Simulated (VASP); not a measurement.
Set up this calculation in VASP 6.6.1, as the native input.

| Quantity | Value |
| --- | --- |
| Task | single point |
| Functional | PBE |
| Potentials or basis | VASP PAW PBE potentials, release 64 (Mg_sv, O) |
| Cutoff | 840 eV |
| k mesh | 10 × 10 × 10 |
| Occupations | gaussian, width 0.02 eV |
| Spin | no spin polarisation |
| Dipole correction | no |
| Further INCAR settings | ALGO = Normal; EDIFF = 1e-06; NBANDS = 15 |

The structure of MgO lies in POSCAR:

```
MgO
1.0
    0.0000000000      2.1272184804      2.1272184804
    2.1272184804      0.0000000000      2.1272184804
    2.1272184804      2.1272184804      0.0000000000
Mg O
1 1
Direct
    0.0000000000      0.0000000000      0.0000000000
    0.5000000000      0.5000000000      0.5000000000
```

One way to write it, as run:

INCAR

```
  ALGO = Normal
  EDIFF = 1E-6
  ENCUT = 840
  GGA = PE
  GGA_COMPAT = False
  ISIF = 2
  ISMEAR = 0
  LASPH = True
  LCHARG = False
  LREAL = False
  LWAVE = False
  NBANDS = 15
  NELM = 120
  PREC = Accurate
  SIGMA = 0.02
```

KPOINTS

```
k-points
0
Gamma
  10 10 10
```

Potentials or basis: VASP PAW PBE potentials, release 64 (Mg_sv, O).

Command:

```sh
$ cat potpaw_PBE.64/Mg_sv/POTCAR potpaw_PBE.64/O/POTCAR > POTCAR
$ mpirun -np 1 vasp_std > vasp.out
```

Results of the run:

```
Pressure               : 0.0 GPa
Band gap on the k mesh : 4.45 eV
```

It took 32 s on 1 thread of Intel(R) Xeon(R) Platinum 8375C CPU @ 2.90GHz (Ice Lake) (shared host), peak memory 0.17 GiB.
